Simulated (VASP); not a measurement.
## ScCd: single point with LDA

The system is ScCd.

```
CELL_PARAMETERS angstrom
3.52626 0.00000 0.00000
0.00000 3.52626 0.00000
0.00000 0.00000 3.52626
ATOMIC_POSITIONS crystal
Sc 0.50000 0.50000 0.50000
Cd 0.00000 0.00000 0.00000
```

| Item | Value |
| --- | --- |
| Program | VASP 6.6.1 |
| Task | single point |
| Functional | LDA |
| Potentials or basis | VASP PAW LDA potentials, release 64 (Sc_sv, Cd) |
| Cutoff | 500 eV |
| k mesh | 3 × 3 × 3 |
| Occupations | fermi-dirac, width 0.1 eV |
| Spin | no spin polarisation |

| Quantity | Value |
| --- | --- |
| Pressure | -5.0 GPa |
| Band gap on the k mesh | zero (an odd number of electrons rules out a gap without spin polarisation) |

Levels at points of the mesh, in eV from the Fermi level:
| k point | band 9 | band 10 | band 11 | band 12 | band 13 | band 14 |
| --- | --- | --- | --- | --- | --- | --- |
| (0.00, 0.00, 0.00) | -7.98 | -6.92 | 0.60 | 0.60 | 2.84 | 2.84 |

It took 5 s on 1 thread of Intel(R) Xeon(R) Processor (Emerald Rapids), with other jobs on the host, peak memory 0.14 GiB.

Caveat: the k points lie up to 0.59 Å⁻¹ apart, too coarse for converged energies and pressures of a metal.
